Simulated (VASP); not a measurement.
# B18N17 (a cell with a defect) in VASP: single point with PBE

Aim: the single point of B18N17 (a cell with a defect) with PBE.

All numbers are computed with VASP 6.6.1; they aren't measurements. Logs are shortened: lines on timing, memory, paths and dates and some standing lists are left out, and cuts for length are marked.

## Step 1: The cell of the first run

The cell holds a defect, 35 atoms: a = 7.465 Å, b = 7.465 Å, c = 6.495 Å, α = 90.00°, β = 90.00°, γ = 120.00°.

## Step 2: Single point, PBE, collinear spin

Input file INCAR:

```
PREC = Accurate
ENCUT = 520
EDIFF = 1E-6
ISMEAR = -1
SIGMA = 0.01
LREAL = Auto
LASPH = T
NELM = 200
ALGO = Normal
ISIF = 2
LWAVE = F
LCHARG = F
ISPIN = 2
MAGMOM = 0.05 0 0 0 0.07 0 0.05 0 0 0 0 0.01 0 0 0 0.01 0 0 0.01 0 0 0 0.01 0 0.01 0 0 0 0.02 0 0 0 0.02 0 0
LORBIT = 11
NUPDOWN = 1.0
GGA = PE
NBANDS = 96
GGA_COMPAT = F
```

Input file KPOINTS:

```
Automatic mesh
0
Gamma
  1 1 1
```

Input file POSCAR:

```
B18N17
1.0
    7.4650312800      0.0000000000      0.0000000000
   -3.7325156400      6.4649067300      0.0000000000
    0.0000000000      0.0000000000      6.4954828800
B N
18 17
Direct
    0.1223015951      0.2176072363      0.2374131460
    0.2221900211      0.1107627404      0.7502842064
    0.1106026793      0.5548644858      0.2568385912
    0.2220875479      0.4439410295      0.7482890013
    0.1147285243      0.8974930102      0.2788724786
    0.2221108035      0.7774551146      0.7540962414
    0.4286563645      0.2182688987      0.2350828580
    0.5554477188      0.1108160612      0.7491931345
    0.4455658677      0.5585513916      0.2579588414
    0.5554557145      0.4439436539      0.7479963770
    0.4440610537      0.8899005211      0.2471732797
    0.5555304865      0.7774455672      0.7504961381
    0.7774344643      0.2220977760      0.2384234648
    0.8889954392      0.1108305951      0.7496588122
    0.7769729504      0.5548919729      0.2558277443
    0.8888331637      0.4440731052      0.7507544839
    0.7781794050      0.8897947152      0.2465539670
    0.8889702221      0.7774637372      0.7542555026
    0.1108642983      0.2220553924      0.7474952044
    0.5505333020      0.4424874925      0.2577832350
    0.1109722644      0.5551410699      0.7520510922
    0.2245646351      0.4422016385      0.2591422503
    0.1108723092      0.8881218366      0.7571058802
    0.2232342476      0.7820644674      0.2605704472
    0.4448073010      0.2220554945      0.7468364067
    0.5485180792      0.1104978363      0.2331593607
    0.4444245097      0.5552535305      0.7484404214
    0.4444109472      0.8884826975      0.7513523778
    0.5562523596      0.7801297119      0.2504720745
    0.7777829919      0.2219567233      0.7482835857
    0.8946091345      0.1104094705      0.2334074408
    0.7777656813      0.5551497197      0.7518034252
    0.8883437194      0.4439409057      0.2503630801
    0.7776945906      0.8884959615      0.7517464205
    0.8911392426      0.7818805452      0.2589899446
```

Potentials or basis: VASP PAW PBE potentials, release 64 (B, N).

Started as:

```
$ cat potpaw_PBE.64/B/POTCAR potpaw_PBE.64/N/POTCAR > POTCAR
$ mpirun -np 1 vasp_gam > vasp.out
```

OUTCAR:

```text
PREC = Accurate
   ENCUT = 520
   EDIFF = 1E-6
   ISMEAR = -1
   LREAL = Auto
   LASPH = T
   NELM = 200
   ISIF = 2
   ISPIN = 2
   LORBIT = 11
   NUPDOWN = 1.0
   GGA = PE

 ion  position               nearest neighbor table
   1  0.122  0.218  0.237-  22 1.46  31 1.47
   2  0.222  0.111  0.750-  19 1.44  25 1.44  23 1.44
   3  0.111  0.555  0.257-  33 1.44  22 1.47  24 1.47
   4  0.222  0.444  0.748-  19 1.43  27 1.44  21 1.44
   5  0.115  0.897  0.279-  35 1.45  24 1.45
   6  0.222  0.777  0.754-  23 1.43  28 1.44  21 1.44
   7  0.429  0.218  0.235-  20 1.46  26 1.47
   8  0.555  0.111  0.749-  25 1.43  30 1.44  28 1.44
   9  0.446  0.559  0.258-  22 1.43  20 1.43  29 1.43
  10  0.555  0.444  0.748-  25 1.43  27 1.44  32 1.44
  11  0.444  0.890  0.247-  26 1.43  24 1.43  29 1.44
  12  0.556  0.777  0.750-  28 1.44  34 1.44  27 1.44
  13  0.777  0.222  0.238-  33 1.44  31 1.48  26 1.48
[... 20 lines left out ...]
  34  0.778  0.888  0.752-  12 1.44  18 1.44  14 1.44
  35  0.891  0.782  0.259-  17 1.43   5 1.45  15 1.47

  LATTYP: Found a hexagonal cell.
 ALAT       =     7.4650312800
 C/A-ratio  =     0.8701213212

  Lattice vectors:

 A1 = (   7.4650312800,   0.0000000000,   0.0000000000)
 A2 = (  -3.7325156400,   6.4649067300,   0.0000000000)
 A3 = (   0.0000000000,   0.0000000000,   6.4954828800)

Analysis of symmetry for initial positions (statically):
=====================================================================
 Subroutine PRICEL returns:
 Original cell was already a primitive cell.

 Routine SETGRP: Setting up the symmetry group for a
 hexagonal supercell.

 Subroutine GETGRP returns: Found  1 space group operations
 (whereof  1 operations were pure point group operations)
 out of a pool of 24 trial point group operations.

The static configuration has the point symmetry C_1 .

Analysis of symmetry for dynamics (positions and initial velocities):
=====================================================================
 Subroutine PRICEL returns:
 Original cell was already a primitive cell.

 Routine SETGRP: Setting up the symmetry group for a
 hexagonal supercell.

 Subroutine GETGRP returns: Found  1 space group operations
 (whereof  1 operations were pure point group operations)
 out of a pool of 24 trial point group operations.

[... 191 lines left out ...]
 NGX is ok and might be reduce to    54

 number of electron     138.9999998 magnetization       1.0000214

 Free energy of the ion-electron system (eV)
  ---------------------------------------------------
  ext. energy  EPLUGINS =         0.00000000
  ---------------------------------------------------
  free energy    TOTEN  =      -298.40731587 eV

  energy without entropy =     -298.40731587  energy(sigma->0) =     -298.40731587

 E-fermi :   2.6830     XC(G=0): -10.1597

 val. band max:        5.2971236954   @ k =   0.0000   0.0000   0.0000
 cond. band min:       6.0364320237   @ k =   0.0000   0.0000   0.0000
 fundamental gap:      0.7393083284
 Fermi energy:         5.5665937264

 spin component 1

 k-point     1 :       0.0000    0.0000    0.0000
  band No.  band energies     occupation
      1     -15.4304      1.00000
      2     -15.0844      1.00000
      3     -13.6453      1.00000
      4     -13.5620      1.00000
      5     -13.5309      1.00000
      6     -13.4709      1.00000
[... 73 lines left out ...]
     80       9.2615      0.00000
     81       9.2853      0.00000
 Fermi energy:         2.6829796271

 spin component 2

 k-point     1 :       0.0000    0.0000    0.0000
  band No.  band energies     occupation
      1     -15.4118      1.00000
      2     -15.0702      1.00000
      3     -13.6174      1.00000
      4     -13.5417      1.00000
      5     -13.5185      1.00000
      6     -13.4514      1.00000
[... 73 lines left out ...]
     80       9.3751      0.00000
     81       9.5076      0.00000
 [bands above 81 left out]

------------------------ aborting loop because EDIFF is reached ----------------------------------------

  FORCE on cell =-STRESS in cart. coord.  units (eV):
  Direction    XX          YY          ZZ          XY          YZ          ZX
  --------------------------------------------------------------------------------------
  -------------------------------------------------------------------------------------
  Total        3.8946402      7.8662785     11.7084503      0.1469792     -0.1680471     -0.0060650
  in kB       19.9054768     40.2044907     59.8418019      0.7512094     -0.8588873     -0.0309981
  external PRESSURE =      39.9839231 kB  Pullay stress =       0.0000000 kB

 VOLUME and BASIS-vectors are now :
 -----------------------------------------------------------------------------
  energy-cutoff  :      520.00
  volume of cell :      313.48
      direct lattice vectors                 reciprocal lattice vectors
     7.465031280  0.000000000  0.000000000     0.133957912  0.077340636  0.000000000
    -3.732515640  6.464906730  0.000000000     0.000000000  0.154681273  0.000000000
     0.000000000  0.000000000  6.495482880     0.000000000  0.000000000  0.153953142

 POSITION                                       TOTAL-FORCE (eV/Angst)
 -----------------------------------------------------------------------------------
      0.10076      1.40681      1.54211         0.022089     -0.005927      0.003723
      1.24523      0.71607      4.87346         0.001092     -0.001715     -0.002045
     -1.24539      3.58715      1.66829        -0.002648      0.003443     -0.001124
      0.00087      2.87004      4.86050         0.000973     -0.000350     -0.004380
     -2.49345      5.80221      1.81141         0.001751      0.023866      0.007167
     -1.24380      5.02617      4.89822         0.000425      0.000275      0.004312
[... 27 lines left out ...]
      2.48919      5.74404      4.88296        -0.001952      0.000655     -0.002700
      3.73400      5.05478      1.68226        -0.003995     -0.007273      0.004940
 -----------------------------------------------------------------------------------
    total drift:                               -0.002413     -0.001776     -0.001421

  FREE ENERGIE OF THE ION-ELECTRON SYSTEM (eV)
  ---------------------------------------------------
  free  energy   TOTEN  =      -298.4073158697 eV

  energy  without entropy=     -298.4073158697  energy(sigma->0) =     -298.40731587

 total charge

# of ion       s       p       d       tot
------------------------------------------
    1        0.683   1.174   0.000   1.857
    2        0.738   1.451   0.000   2.189
    3        0.730   1.393   0.000   2.124
    4        0.741   1.464   0.000   2.206
    5        0.699   1.195   0.000   1.894
    6        0.741   1.465   0.000   2.206
[... 27 lines left out ...]
   34        1.220   2.833   0.000   4.053
   35        1.222   2.788   0.000   4.010
--------------------------------------------------
tot         33.907  73.152   0.000 107.059

 magnetization (x)

# of ion       s       p       d       tot
------------------------------------------
    1        0.009   0.079   0.000   0.088
    2       -0.000   0.000   0.000   0.000
    3        0.000   0.009   0.000   0.009
    4        0.000   0.004   0.000   0.004
    5        0.030   0.112   0.000   0.142
    6        0.000   0.004   0.000   0.004
[... 27 lines left out ...]
   34       -0.000  -0.002   0.000  -0.002
   35        0.000   0.002   0.000   0.002
--------------------------------------------------
tot          0.056   0.431   0.000   0.487
```

stdout:

```text
POSCAR found type information on POSCAR B N
 POSCAR found :  2 types and      35 ions
 scaLAPACK will be used
 LDA part: xc-table for (Slater+PW92), standard interpolation
 POSCAR, INCAR and KPOINTS ok, starting setup
 FFT: planning ... GRIDC
 FFT: planning ... GRID_SOFT
 FFT: planning ... GRID
 WAVECAR not read
 entering main loop
```

Run time: 2.7 min. Hardware: 1 thread of Intel Xeon 8481C, shared host; peak memory 0.47 GiB.

Results:

```
Free energy                                           : -298.4073 eV
Pressure                                              : 4.0 GPa
Largest force                                         : 0.025 eV/Å
Net moment                                            : 1.00 μB per cell
Site moments                                          : B +0.09, +0.00, +0.01, +0.14, +0.02 (each value once); N +0.01, +0.00, -0.00, +0.02 (each value once) μB
Valence electrons inside the program's atomic spheres : B 1.86, 2.19, 2.12, 2.21, 1.89, 2.23, 2.22, 2.10, 2.13 (each value once); N 4.05, 4.01, 3.99 (each value once)
```

Forces in eV/Å, atoms in the order of the input:
```
B    0.022 -0.006  0.004
B    0.001 -0.002 -0.002
B   -0.003  0.003 -0.001
B    0.001  0.000 -0.004
B    0.002  0.024  0.007
B    0.000  0.000  0.004
B   -0.022 -0.005  0.006
B   -0.001  0.002  0.001
B    0.003  0.004 -0.008
B   -0.001 -0.001 -0.007
B    0.000  0.002 -0.001
B    0.000 -0.002  0.002
B   -0.001  0.009  0.006
B   -0.001 -0.001  0.000
B    0.007  0.004 -0.003
B    0.000  0.002 -0.004
B   -0.006 -0.003 -0.002
B   -0.001  0.001  0.006
N    0.002 -0.001  0.003
N    0.005 -0.002 -0.005
N   -0.001 -0.001  0.000
N   -0.003 -0.002 -0.001
N   -0.001  0.001 -0.001
N    0.004 -0.007 -0.002
N   -0.003 -0.001  0.004
N    0.003  0.005 -0.002
N    0.001 -0.002 -0.002
N    0.001  0.003  0.000
N    0.001 -0.008  0.006
N   -0.001 -0.004 -0.002
N   -0.001  0.003 -0.008
N    0.001 -0.001  0.002
N   -0.001 -0.006  0.001
N   -0.002  0.001 -0.003
N   -0.004 -0.007  0.005
```

Caveat: the k points lie up to 0.97 Å⁻¹ apart, too coarse for converged energies, forces and pressures; the total moment is fixed, so each spin has its own Fermi level and the state may be an excited one.
